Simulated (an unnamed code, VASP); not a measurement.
**In2SnTe2 in VASP and in the unnamed code**

```
In Sn Te
1.0
     4.51239    0.00000    0.00000
    -2.25620    3.90785    0.00000
     0.00000    0.00000    7.97942
In Sn Te
2 1 2
Cartesian
  2.2562 1.3026 4.9215
  0.0000 2.6052 3.0579
  0.0000 0.0000 0.0000
  2.2562 1.3026 2.2224
  0.0000 2.6052 5.7570
```

Change from the starting cell: species swapped into the EuMn2P2 type (P-3m1, No. 164).

Alike in both runs: task relaxation of cell and atoms; functional PBE; k mesh 6 × 6 × 2; occupations gaussian, width 0.1 eV; no spin polarisation.

|  | VASP | unnamed code |
| --- | --- | --- |
| version | VASP 6.6.1 | unnamed code |
| potentials or method | VASP PAW PBE potentials, release 64 (In_d, Sn_d, Te) | scalar-relativistic, plane waves, PAW |
| plane-wave cutoff (eV) | 600 | 420 |
| valence electrons in the cell | 52 | 72 |

The unnamed code gave:

```
gap on the k mesh at the Fermi level, each at its own relaxed structure (eV)  : none
relaxed volume (Å³/atom)                                                      : 33.68
relaxed length of the cell vector where the two differ most in proportion (Å) : 4.442
```

What did VASP give for the same quantities?

gap on the k mesh at the Fermi level, each at its own relaxed structure (eV): none; relaxed volume (Å³/atom): 33.63; relaxed length of the cell vector where the two differ most in proportion (Å): 4.438.

A gap of «none» marks a metal or a gap that the smearing closes. VASP's potentials hold 52 valence electrons a cell and the unnamed code's 72, so a difference there can come from the potentials and not from the codes.

The k mesh is coarse, so the values compare programs but aren't converged. Neither program's run includes spin-orbit coupling. Noted on VASP's run: the volume moved by over 15 %.

Run times:

|  | VASP | unnamed code |
| --- | --- | --- |
| wall time | not given | 48 s |
| run on | 1 core | 1 thread |
| processor | Intel Xeon 8259CL | Intel Xeon 6975P-C (Granite Rapids) |
| launch command | `mpirun -np 1 vasp_std > vasp.out` | `dft run input.yaml --threads 1 --pin off --max-ram 2560MiB --backend cpu --events-out ev --progress --plain --runs-dir out` |

Each time is that of a single run on a host shared with other jobs, which can slow it. The unnamed code's time covers its whole relaxation, of 13 steps. The unnamed code was a development build.
